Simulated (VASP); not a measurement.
# Mg5Zn43O48 (P1) in VASP: single point with PBEsol

Aim: the single point of Mg5Zn43O48 with PBEsol.

All numbers are computed with VASP 6.6.1; they aren't measurements. Logs are shortened: lines on timing, memory, paths and dates and some standing lists are left out, and cuts for length are marked.

## (1) The cell of the first run

The typed cell holds 192 atoms: a = 12.922 Å, b = 16.812 Å, c = 10.419 Å, α = 90.00°, β = 90.00°, γ = 90.00°.

## (2) Single point, PBEsol

Input file INCAR:

```
SYSTEM = Mg5Zn43O48
  PREC = Accurate
  ENCUT = 520
  EDIFF = 1E-6
  ISMEAR = -1
  SIGMA = 0.05
  LREAL = Auto
  LASPH = .True.
  NELM = 100
  ALGO = Normal
  ISIF = 2
  LWAVE = .False.
  LCHARG = .False.
  GGA = PS
  NBANDS = 916
  NCORE = 2
```

Input file KPOINTS:

```
Automatic mesh
0
Gamma
  1 1 1
  0.5 0.5 0.5
```

Input file POSCAR:

```
Mg5Zn43O48
1.0
   12.9219707317      0.0000000000      0.0000000000
    0.0000000000     16.8115890890      0.0000000000
    0.0000000000      0.0000000000     10.4190316769
Zn Mg O
86 10 96
Direct
    0.1248550000      0.0550240000      0.2490310000
    0.1250060000      0.0561320000      0.7494270000
    0.0008070000      0.2216230000      0.2482870000
    0.9997920000      0.2224700000      0.7488350000
    0.3748480000      0.0551910000      0.2492770000
    0.3750810000      0.0556150000      0.7484630000
[... 184 lines left out ...]
    0.7499060000      0.8893650000      0.4398410000
    0.7485800000      0.8881600000      0.9393800000
```

Potentials or basis: VASP PAW PBE potentials, release 64 (Zn, Mg, O).

Run with:

```
$ cat potpaw_PBE.64/Zn/POTCAR potpaw_PBE.64/Mg/POTCAR potpaw_PBE.64/O/POTCAR > POTCAR
$ mpirun -np 8 vasp_std > vasp.out
```

OUTCAR:

```text
SYSTEM = Mg5Zn43O48
   PREC = Accurate
   ENCUT = 520
   EDIFF = 1E-6
   ISMEAR = -1
   LREAL = Auto
   LASPH = .True.
   NELM = 100
   ISIF = 2
   GGA = PS

 ion  position               nearest neighbor table
   1  0.125  0.055  0.249-  97 1.97  99 1.97 125 1.97 145 1.98  92 3.22  88 3.23
   2  0.125  0.056  0.749- 100 1.97  98 1.97 146 1.97 126 1.98  92 3.20
   3  0.001  0.222  0.248-  97 1.96 101 1.96 127 1.98 147 1.98  88 3.23  87 3.24
   4  1.000  0.222  0.749- 128 1.97 102 1.97  98 1.97 148 1.98
   5  0.375  0.055  0.249-  99 1.97 105 1.97 135 1.97 149 1.98
   6  0.375  0.056  0.748- 106 1.97 136 1.97 100 1.97 150 1.98
   7  0.248  0.221  0.249- 101 1.96  99 1.96 151 1.98 107 1.98  90 3.20  87 3.24
   8  0.251  0.222  0.749- 108 1.97 100 1.97 102 1.97 152 1.98  90 3.20
   9  0.125  0.389  0.750- 110 1.97 104 1.97 102 1.97 154 1.98
  10  0.999  0.555  0.249- 103 1.96 137 1.97 111 1.97 155 1.98  87 3.23
  11  1.000  0.556  0.749- 138 1.97 112 1.97 104 1.97 156 1.98
  12  0.625  0.057  0.249- 115 1.96 105 1.96 157 1.98 141 1.98  95 3.19  88 3.24
  13  0.625  0.055  0.750- 142 1.97 106 1.97 116 1.97 158 1.98  95 3.21
  14  0.500  0.222  0.250- 105 1.97 159 1.97 107 1.97 117 1.97  90 3.19  91 3.19
  15  0.500  0.223  0.750- 118 1.97 108 1.97 106 1.98 160 1.98  91 3.22  90 3.23
  16  0.375  0.389  0.249- 119 1.96 109 1.97 107 1.97 161 1.98  90 3.20  89 3.22  87 3.23
  17  0.375  0.388  0.749- 108 1.97 120 1.97 110 1.97 162 1.98  90 3.22
  18  0.250  0.556  0.248- 121 1.96 111 1.97 109 1.97 163 1.98  89 3.22  87 3.24
  19  0.250  0.555  0.749- 110 1.97 122 1.97 112 1.97 164 1.98
  20  0.125  0.722  0.249- 113 1.97 123 1.97 111 1.97 165 1.98
  21  0.125  0.722  0.749- 124 1.97 112 1.97 114 1.97 166 1.98
  22  0.999  0.889  0.250- 143 1.97 125 1.97 113 1.97 167 1.98  96 3.22  88 3.22  92 3.23
  23  1.000  0.888  0.750- 114 1.97 168 1.97 144 1.97 126 1.97  96 3.19  92 3.19
  24  0.875  0.056  0.751- 116 1.97  98 1.97 144 1.98 170 1.98  96 3.20
  25  0.751  0.222  0.249- 115 1.96 127 1.97 117 1.97 171 1.98  91 3.19  88 3.23
  26  0.749  0.223  0.749- 118 1.97 116 1.97 128 1.97 172 1.98  91 3.21
  27  0.625  0.389  0.250- 119 1.96 129 1.97 117 1.97 173 1.98  91 3.19  89 3.23
  28  0.625  0.388  0.749- 118 1.97 130 1.97 120 1.97 174 1.98  91 3.21
  29  0.500  0.556  0.751- 132 1.97 120 1.97 122 1.97 176 1.98  93 3.21
  30  0.374  0.722  0.249- 123 1.97 121 1.97 133 1.97 177 1.98  89 3.24
  31  0.375  0.722  0.748- 134 1.97 124 1.97 122 1.97 178 1.98
  32  0.249  0.889  0.249- 125 1.97 123 1.97 135 1.97 179 1.98  92 3.21
  33  0.251  0.888  0.749- 136 1.97 124 1.97 180 1.97 126 1.98  92 3.19
  34  0.875  0.389  0.249- 103 1.97 129 1.97 127 1.97 181 1.98  87 3.23
  35  0.875  0.389  0.749- 130 1.97 104 1.97 128 1.97 182 1.98
  36  0.751  0.556  0.249- 137 1.97 131 1.97 129 1.97 183 1.98  93 3.21  89 3.25
  37  0.749  0.556  0.749- 132 1.97 130 1.97 138 1.97 184 1.98  93 3.21
  38  0.625  0.722  0.250- 133 1.97 139 1.97 131 1.97 185 1.98  94 3.19  93 3.20  89 3.25
  39  0.625  0.722  0.750- 132 1.97 140 1.97 134 1.97 186 1.98  93 3.21  94 3.23
  40  0.499  0.889  0.249- 135 1.97 133 1.97 187 1.97 141 1.98  95 3.20
  41  0.501  0.889  0.749- 142 1.97 136 1.97 134 1.97 188 1.98  95 3.22
  42  0.876  0.722  0.249- 113 1.97 137 1.97 189 1.97 139 1.98  94 3.19
  43  0.874  0.722  0.749- 140 1.97 138 1.97 114 1.97 190 1.98  94 3.21
  44  0.752  0.890  0.250- 143 1.96 191 1.97 139 1.98 141 1.98  94 3.18  95 3.19  96 3.20  88 3.21

  45  0.748  0.888  0.750- 142 1.97 140 1.97 192 1.97 144 1.98  96 3.19  94 3.22  95 3.22
  46  1.000  0.111  0.500- 169 1.97 147 1.97 145 1.97  98 1.97  88 3.21
  47  0.000  0.112  0.999- 148 1.97 146 1.97 170 1.97  97 1.98  88 3.21  92 3.25  96 3.27
  48  0.249  0.111  0.499- 151 1.97 145 1.97 149 1.97 100 1.98  90 3.23
  49  0.250  0.111  0.998- 146 1.97 152 1.97 150 1.97  99 1.98  92 3.24
  50  0.125  0.278  0.499- 147 1.97 151 1.97 153 1.97 102 1.98  87 3.22  90 3.22
  51  0.125  0.277  0.999- 148 1.97 152 1.97 101 1.97 154 1.97  87 3.20
  52  0.001  0.444  0.500- 153 1.97 181 1.97 155 1.97 104 1.98  87 3.21
  53  0.999  0.445  0.999- 182 1.97 156 1.97 103 1.97 154 1.97  87 3.20
  54  0.500  0.112  0.498- 159 1.96 157 1.97 149 1.97 106 1.98  90 3.22  91 3.22  95 3.23
  55  0.500  0.111  0.999- 150 1.97 158 1.97 160 1.97 105 1.98
  56  0.375  0.278  0.001- 152 1.97 160 1.97 162 1.97 107 1.98
  57  0.250  0.444  0.499- 161 1.97 163 1.97 153 1.97 110 1.98  87 3.21  90 3.23
  58  0.251  0.445  0.999- 164 1.97 162 1.97 154 1.97 109 1.97  87 3.20
  59  0.125  0.611  0.499- 163 1.97 155 1.97 165 1.97 112 1.98
  60  0.125  0.611  0.999- 156 1.97 166 1.97 164 1.97 111 1.98
  61  0.000  0.777  0.499- 165 1.97 189 1.97 167 1.97 114 1.98  94 3.22
  62  0.000  0.778  0.998- 168 1.96 166 1.97 190 1.97 113 1.98  96 3.22  92 3.23
  63  0.751  0.111  0.499- 171 1.97 169 1.97 157 1.97 116 1.98  88 3.21  95 3.23  91 3.23
  64  0.750  0.112  0.999- 172 1.97 170 1.97 158 1.97 115 1.98  88 3.21  96 3.26
  65  0.625  0.278  0.001- 172 1.97 160 1.97 174 1.97 117 1.98
  66  0.499  0.445  0.499- 175 1.96 161 1.97 173 1.98 120 1.98  89 3.20  93 3.22  90 3.26  91 3.26

  67  0.500  0.443  0.999- 174 1.97 162 1.97 119 1.97 176 1.97  89 3.20
  68  0.375  0.610  0.499- 175 1.96 163 1.97 177 1.98 122 1.98  89 3.21  93 3.21
  69  0.374  0.611  0.999- 178 1.97 164 1.97 121 1.97 176 1.97  89 3.19
  70  0.250  0.778  0.499- 177 1.97 165 1.97 179 1.97 124 1.98
  71  0.251  0.778  0.998- 180 1.96 178 1.97 166 1.97 123 1.98  92 3.23
  72  0.125  0.944  0.501- 145 1.97 179 1.97 167 1.97 126 1.98
  73  0.875  0.277  0.499- 171 1.96 147 1.97 181 1.97 128 1.98  91 3.23
  74  0.875  0.278  0.999- 148 1.97 182 1.97 172 1.97 127 1.98
  75  0.750  0.445  0.498- 183 1.96 173 1.97 181 1.97 130 1.98  93 3.23  91 3.24
  76  0.750  0.444  0.999- 174 1.97 182 1.97 184 1.97 129 1.98
  77  0.626  0.611  0.001- 186 1.97 184 1.97 176 1.98 131 1.98  89 3.19
  78  0.500  0.778  0.498- 187 1.97 185 1.97 177 1.97 134 1.99  93 3.23  94 3.24  95 3.25
  79  0.500  0.778  0.999- 178 1.97 186 1.97 188 1.97 133 1.98
  80  0.375  0.944  0.499- 187 1.97 179 1.97 149 1.97 136 1.98  95 3.23
[... 120 lines left out ...]
 191  0.750  0.889  0.440-  94 1.96  95 1.97  86 1.97  44 1.97
 192  0.749  0.888  0.939-  96 1.96  84 1.97  85 1.97  45 1.97

  LATTYP: Found a simple orthorhombic cell.
 ALAT       =    10.4190316769
 B/A-ratio  =     1.2402276077
 C/A-ratio  =     1.6135462114

  Lattice vectors:

 A1 = (   0.0000000000,   0.0000000000,  10.4190316769)
 A2 = (  12.9219707317,   0.0000000000,   0.0000000000)
 A3 = (   0.0000000000,  16.8115890890,   0.0000000000)

Analysis of symmetry for initial positions (statically):
=====================================================================
 Subroutine PRICEL returns:
 Original cell was already a primitive cell.

 Routine SETGRP: Setting up the symmetry group for a
 simple orthorhombic supercell.

 Subroutine GETGRP returns: Found  1 space group operations
 (whereof  1 operations were pure point group operations)
 out of a pool of  8 trial point group operations.

The static configuration has the point symmetry C_1 .

Analysis of symmetry for dynamics (positions and initial velocities):
=====================================================================
 Subroutine PRICEL returns:
 Original cell was already a primitive cell.

 Routine SETGRP: Setting up the symmetry group for a
 simple orthorhombic supercell.

 Subroutine GETGRP returns: Found  1 space group operations
 (whereof  1 operations were pure point group operations)
 out of a pool of  8 trial point group operations.

The dynamic configuration has the point symmetry C_1 .

 Subroutine INISYM returns: Found  1 space group operations
 (whereof  1 operations are pure point group operations),
 and found     1 'primitive' translations

----------------------------------------------------------------------------------------

                                     Primitive cell

  volume of cell :    2263.4186

  direct lattice vectors                    reciprocal lattice vectors
    12.921970732  0.000000000  0.000000000     0.077387577  0.000000000  0.000000000
     0.000000000 16.811589089  0.000000000     0.000000000  0.059482777  0.000000000
     0.000000000  0.000000000 10.419031677     0.000000000  0.000000000  0.095978209

  length of vectors
    12.921970732 16.811589089 10.419031677     0.077387577  0.059482777  0.095978209

  position of ions in fractional coordinates (direct lattice)
     0.124855000  0.055024000  0.249031000
     0.125006000  0.056132000  0.749427000
     0.000807000  0.221623000  0.248287000
     0.999792000  0.222470000  0.748835000
     0.374848000  0.055191000  0.249277000
     0.375081000  0.055615000  0.748463000
[... 138 lines left out ...]
     0.124406000  0.054786000  0.438949000
     0.124876000  0.055230000  0.938959000
   k-points           NKPTS =      1   k-points in BZ     NKDIM =      1   number of bands    NBANDS=    916
   number of dos      NEDOS =    301   number of ions     NIONS =    192
   total plane-waves  NPLWV = 967680
   dimension x,y,z NGX =    96 NGY =  126 NGZ =   80
   dimension x,y,z NGXF=   192 NGYF=  252 NGZF=  160
   ions per type =              86  10  96
   NGX,Y,Z   is equivalent  to a cutoff of  12.35, 12.46, 12.76 a.u.
   NGXF,Y,Z  is equivalent  to a cutoff of  24.70, 24.92, 25.53 a.u.
 SYSTEM =  Mg5Zn43O48
   PREC   = accura    normal or accurate (medium, high low for compatibility)
   ISTART =      0    job   : 0-new  1-cont  2-samecut
   ICHARG =      2    charge: 1-file 2-atom 10-const
   ISPIN  =      1    spin polarized calculation?
   LNONCOLLINEAR =      F non collinear calculations
   LSORBIT =      F    spin-orbit coupling
   LASPH  =      T    aspherical Exc in radial PAW
   ENCUT  =  520.0 eV  38.22 Ry    6.18 a.u.  24.03 31.26 19.37*2*pi/ulx,y,z
   NELM   =    100;   NELMIN=  2; NELMDL= -5     # of ELM steps
   EDIFF  = 0.1E-05   stopping-criterion for ELM
   LREAL  =      T    real-space projection
   EDIFFG = 0.1E-04   stopping-criterion for IOM
   NSW    =      0    number of steps for IOM
[... 5 lines left out ...]
   TEBEG  =    0.0;   TEEND  =   0.0 temperature during run
   PSTRESS=    0.0 pullay stress
   NELECT =    1628.0000    total number of electrons
   NUPDOWN=      -1.0000    fix difference up-down
   EMIN   =  10.00;   EMAX   =-10.00  energy-range for DOS
   EFERMI =   0.00;   METHOD = LEGACY
   ISMEAR =    -1;   SIGMA  =   0.05  broadening in eV -4-tet -1-fermi 0-gaus
   EFERMI_NEDOS =   21; number of points for ismear=-14 and -15
   IALGO  =     38    algorithm
   IMIX   =      4    mixing-type and parameters
     AMIX     =   0.40;   BMIX     =  1.00
     AMIX_MAG =   1.60;   BMIX_MAG =  1.00
  volume/ion in A,a.u.               =      11.79        79.55
  Fermi-wavevector in a.u.,A,eV,Ry     =   1.466801  2.771853 29.273024  2.151507
  Thomas-Fermi vector in A             =   2.582495
   LORBIT       =      0    0 simple, 1 ext, 2 COOP (PROOUT), +10 PAW based schemes
   GGA     = PS    functional components
   LHFCALC =     F    Hartree Fock is set to
   AEXX    =    0.0000 exact exchange contribution
   IVDW    =     0    specifies the selected vdW correction
   LEPSILON=     F    determine dielectric tensor
   LRPA    =     F    only Hartree local field effects (RPA)
 non-spin polarized calculation
  energy-cutoff  :      520.00
  volume of cell :     2263.42
 maximum number of plane-waves:     60968
 NGX is ok and might be reduce to    96

 number of electron    1628.0000855 magnetization

 Free energy of the ion-electron system (eV)
  ---------------------------------------------------
  ext. energy  EPLUGINS =         0.00000000
  ---------------------------------------------------
  free energy    TOTEN  =      -958.29329587 eV

  energy without entropy =     -958.29329587  energy(sigma->0) =     -958.29329587

 E-fermi :   2.2998     XC(G=0): -11.1045

 val. band max:        0.9616446659   @ k =   0.5000   0.5000   0.5000
 cond. band min:       3.7880751975   @ k =   0.5000   0.5000   0.5000
 fundamental gap:      2.8264305315
 Fermi energy:         2.2998155365

 k-point     1 :       0.5000    0.5000    0.5000
  band No.  band energies     occupation
      1     -16.6575      2.00000
      2     -16.6505      2.00000
      3     -16.6439      2.00000
      4     -16.6365      2.00000
      5     -16.6186      2.00000
      6     -16.5892      2.00000
[... 818 lines left out ...]
    825       5.1534      0.00000
    826       5.1712      0.00000
 [bands above 826 left out]

------------------------ aborting loop because EDIFF is reached ----------------------------------------

  FORCE on cell =-STRESS in cart. coord.  units (eV):
  Direction    XX          YY          ZZ          XY          YZ          ZX
  --------------------------------------------------------------------------------------
  -------------------------------------------------------------------------------------
  Total       11.3819297     11.9166441     12.0880410      0.0029238      0.1489276      0.1149800
  in kB        8.0567818      8.4352833      8.5566078      0.0020696      0.1054195      0.0813894
  external PRESSURE =       8.3495577 kB  Pullay stress =       0.0000000 kB

 VOLUME and BASIS-vectors are now :
 -----------------------------------------------------------------------------
  energy-cutoff  :      520.00
  volume of cell :     2263.42
      direct lattice vectors                 reciprocal lattice vectors
    12.921970732  0.000000000  0.000000000     0.077387577  0.000000000  0.000000000
     0.000000000 16.811589089  0.000000000     0.000000000  0.059482777  0.000000000
     0.000000000  0.000000000 10.419031677     0.000000000  0.000000000  0.095978209

 POSITION                                       TOTAL-FORCE (eV/Angst)
 -----------------------------------------------------------------------------------
      1.61337      0.92504      2.59466        -0.001561     -0.002488      0.000572
      1.61532      0.94367      7.80830        -0.001528     -0.005807      0.001366
      0.01043      3.72583      2.58691        -0.006137      0.004054      0.002003
     12.91928      3.74007      7.80214        -0.000078      0.001355     -0.001337
      4.84377      0.92785      2.59722         0.000699     -0.001085      0.001361
      4.84679      0.93498      7.79826        -0.000868     -0.001281     -0.000260
[... 184 lines left out ...]
      9.69026     14.95164      4.58272        -0.055137     -0.029284      0.040931
      9.67313     14.93138      9.78743         0.055791      0.035493      0.020588
 -----------------------------------------------------------------------------------
    total drift:                                0.075855      0.048774     -0.088123

  FREE ENERGIE OF THE ION-ELECTRON SYSTEM (eV)
  ---------------------------------------------------
  free  energy   TOTEN  =      -958.2932958738 eV

  energy  without entropy=     -958.2932958738  energy(sigma->0) =     -958.29329587
```

It took 26 min on 8 MPI ranks of Intel Xeon Platinum 8259CL at 2.50GHz (Skylake/Cascade Lake), shared host; peak memory 0.61 GiB.

Results:

```
Free energy            : -958.2933 eV
Pressure               : 0.8 GPa
Largest force          : 0.082 eV/Å
Band gap on the k mesh : 2.83 eV
```

Levels at points of the mesh, in eV from the valence-band top:
```csv
k point,band 811,band 812,band 813,band 814,band 815,band 816,band 817,band 818
"(0.50, 0.50, 0.50)",-0.04,-0.01,0.00,0.00,2.83,2.83,2.84,2.85
```

Caveat: the k points lie up to 0.60 Å⁻¹ apart; the PAW data sets were made with another functional, which shifts forces and pressure a little; a shifted mesh leaves out Γ, where band edges can lie.
